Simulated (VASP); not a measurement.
# Te2Mo in VASP: notebook

Runs on Te2Mo. Level: PBE. Tasks: single point.

Everything below comes from runs of VASP 6.6.1. Logs are shortened: lines on timing, memory, paths and dates and some standing lists are left out, and cuts for length are marked.

### 1 The cell of the first run

The cell holds a slab with vacuum, 3 atoms: a = 3.419 Å, b = 3.419 Å, c = 31.534 Å, α = 90.00°, β = 90.00°, γ = 120.00°.

### 2 Single point, PBE (strain -4.0%)

Contents of INCAR:

```
SYSTEM = Te2Mo
  ALGO = Normal
  DIPOL = 0.5 0.5 0.285
  EDIFF = 1E-6
  ENCUT = 520
  GGA = PE
  IDIPOL = 3
  ISIF = 2
  ISMEAR = -1
  LASPH = .True.
  LCHARG = .False.
  LDIPOL = .True.
  LREAL = .False.
  LWAVE = .False.
  NBANDS = 20
  NELM = 80
  PREC = Accurate
  SIGMA = 0.02
```

Contents of KPOINTS:

```
k-points
0
Gamma
  12 12 1
  0 0 0
```

Contents of POSCAR:

```
Te2Mo
1.0
    3.4189070332      0.0000000000      0.0000000000
   -1.7094535166      2.9608603440      0.0000000000
    0.0000000000      0.0000000000     31.5341825584
Mo Te
1 2
Direct
    0.3333333333      0.6666666667      0.2854045759
    0.6666666667      0.3333333333      0.3438544639
    0.6666666667      0.3333333333      0.2269546880
```

Potentials or basis: VASP PAW PBE potentials, release 64 (Mo_sv, Te).

Run with:

```console
> cat potpaw_PBE.64/Mo_sv/POTCAR potpaw_PBE.64/Te/POTCAR > POTCAR
> mpirun -np 1 vasp_std > vasp.out
```

OUTCAR:

```text
SYSTEM = Te2Mo
   EDIFF = 1E-6
   ENCUT = 520
   GGA = PE
   ISIF = 2
   ISMEAR = -1
   LASPH = .True.
   LREAL = .False.
   NELM = 80
   PREC = Accurate

 ion  position               nearest neighbor table
   1  0.333  0.667  0.285-   3 2.70   3 2.70   3 2.70   2 2.70   2 2.70   2 2.70
   2  0.667  0.333  0.344-   1 2.70   1 2.70   1 2.70
   3  0.667  0.333  0.227-   1 2.70   1 2.70   1 2.70

  LATTYP: Found a hexagonal cell.
 ALAT       =     3.4189070332
 C/A-ratio  =     9.2234688607

  Lattice vectors:

 A1 = (   3.4189070332,   0.0000000000,   0.0000000000)
 A2 = (  -1.7094535166,   2.9608603440,   0.0000000000)
 A3 = (   0.0000000000,   0.0000000000,  31.5341825584)

Analysis of symmetry for initial positions (statically):
=====================================================================
 Subroutine PRICEL returns:
 Original cell was already a primitive cell.

 Routine SETGRP: Setting up the symmetry group for a
 hexagonal supercell.

 Subroutine GETGRP returns: Found 12 space group operations
 (whereof  6 operations were pure point group operations)
 out of a pool of 24 trial point group operations.

The static configuration has the point symmetry C_3v.
 The point group associated with its full space group is D_3h.

Analysis of symmetry for dynamics (positions and initial velocities):
=====================================================================
 Subroutine PRICEL returns:
 Original cell was already a primitive cell.

 Routine SETGRP: Setting up the symmetry group for a
 hexagonal supercell.

 Subroutine GETGRP returns: Found 12 space group operations
 (whereof  6 operations were pure point group operations)
 out of a pool of 24 trial point group operations.

The dynamic configuration has the point symmetry C_3v.
 The point group associated with its full space group is D_3h.

 Subroutine INISYM returns: Found 12 space group operations
 (whereof  6 operations are pure point group operations),
 and found     1 'primitive' translations

----------------------------------------------------------------------------------------

                                     Primitive cell

  volume of cell :     319.2176

  direct lattice vectors                    reciprocal lattice vectors
     3.418907033  0.000000000  0.000000000     0.292491135  0.168869836  0.000000000
    -1.709453517  2.960860344  0.000000000     0.000000000  0.337739672  0.000000000
     0.000000000  0.000000000 31.534182558     0.000000000  0.000000000  0.031711620

  length of vectors
     3.418907033  3.418907033 31.534182558     0.337739672  0.337739672  0.031711620

  position of ions in fractional coordinates (direct lattice)
     0.333333333  0.666666667  0.285404576
     0.666666667  0.333333333  0.343854464
     0.666666667  0.333333333  0.226954688

  ion indices of the primitive-cell ions
   primitive index   ion index
                 1           1
                 2           2
                 3           3

----------------------------------------------------------------------------------------

 KPOINTS: k-points

Automatic generation of k-mesh.
 Grid dimensions read from file:
 generate k-points for:   12   12    1

 Generating k-lattice:

  Cartesian coordinates                     Fractional coordinates (reciprocal lattice)
     0.024374261  0.014072486  0.000000000     0.083333333 -0.000000000  0.000000000
     0.000000000  0.028144973  0.000000000     0.000000000  0.083333333  0.000000000
     0.000000000  0.000000000  0.031711620     0.000000000  0.000000000  1.000000000

  Length of vectors
     0.028144973  0.028144973  0.031711620

  Shift w.r.t. Gamma in fractional coordinates (k-lattice)
     0.000000000  0.000000000  0.000000000

 Subroutine IBZKPT returns following result:
 ===========================================

 Found     19 irreducible k-points:

 Following reciprocal coordinates:
            Coordinates               Weight
  0.000000  0.000000  0.000000      1.000000
  0.083333 -0.000000  0.000000      6.000000
  0.166667 -0.000000  0.000000      6.000000
  0.250000 -0.000000  0.000000      6.000000
  0.333333 -0.000000  0.000000      6.000000
  0.416667 -0.000000  0.000000      6.000000
[... 11 lines left out ...]
  0.333333  0.250000  0.000000     12.000000
  0.333333  0.333333  0.000000      2.000000
   k-points           NKPTS =     19   k-points in BZ     NKDIM =     19   number of bands    NBANDS=     20
   number of dos      NEDOS =    301   number of ions     NIONS =      3
   total plane-waves  NPLWV = 188160
   dimension x,y,z NGX =    28 NGY =   28 NGZ =  240
   dimension x,y,z NGXF=    56 NGYF=   56 NGZF=  480
   ions per type =               1   2
   NGX,Y,Z   is equivalent  to a cutoff of  13.62, 13.62, 12.65 a.u.
   NGXF,Y,Z  is equivalent  to a cutoff of  27.23, 27.23, 25.31 a.u.
 SYSTEM =  Te2Mo
   PREC   = accura    normal or accurate (medium, high low for compatibility)
   ISTART =      0    job   : 0-new  1-cont  2-samecut
   ICHARG =      2    charge: 1-file 2-atom 10-const
   ISPIN  =      1    spin polarized calculation?
   LNONCOLLINEAR =      F non collinear calculations
   LSORBIT =      F    spin-orbit coupling
   LASPH  =      T    aspherical Exc in radial PAW
   ENCUT  =  520.0 eV  38.22 Ry    6.18 a.u.   6.36  6.36 58.63*2*pi/ulx,y,z
   NELM   =     80;   NELMIN=  2; NELMDL= -5     # of ELM steps
   EDIFF  = 0.1E-05   stopping-criterion for ELM
   LREAL  =      F    real-space projection
   EDIFFG = 0.1E-04   stopping-criterion for IOM
   NSW    =      0    number of steps for IOM
   IBRION =     -1    ionic relax: 0-MD 1-quasi-New 2-CG
   NFREE  =      0    steps in history (QN), initial steepest desc. (CG)
   ISIF   =      2    stress and relaxation
   ISYM   =      2    0-nonsym 1-usesym 2-fastsym
   POTIM  = 0.5000    time-step for ionic-motion
   TEBEG  =    0.0;   TEEND  =   0.0 temperature during run
   PSTRESS=    0.0 pullay stress
   NELECT =      26.0000    total number of electrons
   NUPDOWN=      -1.0000    fix difference up-down
   EMIN   =  10.00;   EMAX   =-10.00  energy-range for DOS
   EFERMI =   0.00;   METHOD = LEGACY
   ISMEAR =    -1;   SIGMA  =   0.02  broadening in eV -4-tet -1-fermi 0-gaus
   EFERMI_NEDOS =   21; number of points for ismear=-14 and -15
   IALGO  =     38    algorithm
   IMIX   =      4    mixing-type and parameters
     AMIX     =   0.40;   BMIX     =  1.00
     AMIX_MAG =   1.60;   BMIX_MAG =  1.00
  volume/ion in A,a.u.               =     106.41       718.06
  Fermi-wavevector in a.u.,A,eV,Ry     =   0.709638  1.341022  6.851710  0.503586
  Thomas-Fermi vector in A             =   1.796273
   LORBIT       =      0    0 simple, 1 ext, 2 COOP (PROOUT), +10 PAW based schemes
   GGA     = PE    functional components
   LHFCALC =     F    Hartree Fock is set to
   AEXX    =    0.0000 exact exchange contribution
   IVDW    =     0    specifies the selected vdW correction
   LEPSILON=     F    determine dielectric tensor
   LRPA    =     F    only Hartree local field effects (RPA)
 non-spin polarized calculation
  energy-cutoff  :      520.00
  volume of cell :      319.22
 maximum number of plane-waves:      8651
 NGX is ok and might be reduce to    28
   NGX = 13   NGY = 13   NGZ =117

 dipolmoment           0.000000      0.000000     -0.000003 electrons x Angstroem

 number of electron      25.9999999 magnetization

 dipolmoment           0.000000      0.000000      0.000007 electrons x Angstroem

 Free energy of the ion-electron system (eV)
  ---------------------------------------------------
  ext. energy  EPLUGINS =         0.00000000
  ---------------------------------------------------
  free energy    TOTEN  =       -17.91017535 eV

  energy without entropy =      -17.91017535  energy(sigma->0) =      -17.91017535

 E-fermi :  -1.2872     XC(G=0):  -2.7877

 val. band max:       -1.7525275842   @ k =   0.5000  -0.0000   0.0000
 cond. band min:      -0.5608490574   @ k =   0.1667   0.1667   0.0000
 fundamental gap:      1.1916785268
 Fermi energy:        -1.2872250926

 k-point     1 :       0.0000    0.0000    0.0000
  band No.  band energies     occupation
      1     -62.3473      2.00000
      2     -36.5765      2.00000
      3     -36.3554      2.00000
      4     -36.3554      2.00000
      5     -14.7467      2.00000
      6     -13.8548      2.00000
[... 12 lines left out ...]
     19       2.5370      0.00000
     20       3.0328      0.00000

 k-point     2 :       0.0833   -0.0000    0.0000
  band No.  band energies     occupation
      1     -62.3463      2.00000
      2     -36.5740      2.00000
      3     -36.3673      2.00000
      4     -36.3582      2.00000
      5     -14.6377      2.00000
      6     -13.7758      2.00000
[... 12 lines left out ...]
     19       2.6651      0.00000
     20       3.1550      0.00000

 k-point     3 :       0.1667   -0.0000    0.0000
  band No.  band energies     occupation
      1     -62.3437      2.00000
      2     -36.5669      2.00000
      3     -36.3996      2.00000
      4     -36.3657      2.00000
      5     -14.3195      2.00000
      6     -13.5455      2.00000
[... 12 lines left out ...]
     19       3.0344      0.00000
     20       3.5087      0.00000

 k-point     4 :       0.2500   -0.0000    0.0000
  band No.  band energies     occupation
      1     -62.3401      2.00000
      2     -36.5573      2.00000
      3     -36.4433      2.00000
      4     -36.3759      2.00000
      5     -13.8211      2.00000
      6     -13.1867      2.00000
[... 314 lines left out ...]
 k-point    18 :       0.3333    0.2500    0.0000
  band No.  band energies     occupation
      1     -62.3315      2.00000
      2     -36.5344      2.00000
      3     -36.4998      2.00000
      4     -36.4466      2.00000
      5     -12.1068      2.00000
      6     -11.9856      2.00000
[... 12 lines left out ...]
     19       4.3185      0.00000
     20       5.3007      0.00000

 k-point    19 :       0.3333    0.3333    0.0000
  band No.  band energies     occupation
      1     -62.3310      2.00000
      2     -36.5331      2.00000
      3     -36.4865      2.00000
      4     -36.4671      2.00000
      5     -11.9804      2.00000
      6     -11.8947      2.00000
[... 12 lines left out ...]
     19       3.5350      0.00000
     20       5.4878      0.00000

------------------------ aborting loop because EDIFF is reached ----------------------------------------

 vacuum level on the upper side and lower side of the slab       (xc-potential included)        -0.007        -0.007

  FORCE on cell =-STRESS in cart. coord.  units (eV):
  Direction    XX          YY          ZZ          XY          YZ          ZX
  --------------------------------------------------------------------------------------
  -------------------------------------------------------------------------------------
  Total        3.2410788      3.2410788      0.9489180      0.0000000      0.0000000      0.0000000
  in kB       16.2672216     16.2672216      4.7626916      0.0000000      0.0000000      0.0000000
  external PRESSURE =      12.4323783 kB  Pullay stress =       0.0000000 kB

 VOLUME and BASIS-vectors are now :
 -----------------------------------------------------------------------------
  energy-cutoff  :      520.00
  volume of cell :      319.22
      direct lattice vectors                 reciprocal lattice vectors
     3.418907033  0.000000000  0.000000000     0.292491135  0.168869836  0.000000000
    -1.709453517  2.960860344  0.000000000     0.000000000  0.337739672  0.000000000
     0.000000000  0.000000000 31.534182558     0.000000000  0.000000000  0.031711620

 POSITION                                       TOTAL-FORCE (eV/Angst)
 -----------------------------------------------------------------------------------
     -0.00000      1.97391      9.00000        -0.000000      0.000000     -0.000000
      1.70945      0.98695     10.84317         0.000000      0.000000      0.260625
      1.70945      0.98695      7.15683         0.000000      0.000000     -0.260625
 -----------------------------------------------------------------------------------
    total drift:                                0.000000     -0.000000      0.000105

  FREE ENERGIE OF THE ION-ELECTRON SYSTEM (eV)
  ---------------------------------------------------
  free  energy   TOTEN  =       -17.9101753498 eV

  energy  without entropy=      -17.9101753498  energy(sigma->0) =      -17.91017535

 vacuum level on the upper side and lower side of the slab         2.993         2.993
```

Run time: 91 s. Hardware: 1 thread of Intel Xeon 6975P-C (Granite Rapids), shared host; peak memory 0.52 GiB.

What came out:

```yaml
Free_energy: -17.9102 eV
Largest_force: 0.261 eV/Å
Band_gap_on_the_k_mesh: 1.19 eV, indirect (least direct gap 1.41 eV)
```

Forces on the atoms (eV/Å):
```
Mo   0.000  0.000  0.000
Te   0.000  0.000  0.261
Te   0.000  0.000 -0.261
```

Levels at points of the mesh, in eV from the valence-band top:
```
           k point  band 11  band 12  band 13  band 14  band 15  band 16
(0.00, 0.00, 0.00)    -0.84    -0.69    -0.69     3.50     3.50     3.77
(0.50, 0.00, 0.00)    -1.92    -0.85     0.00     1.71     1.88     3.35
```

Caveat: the cell differs from its parent crystal (strain -4.0%); spin-orbit coupling is left out, which moves the levels of the heavy elements.

(Part 1 of 2 ends here.)
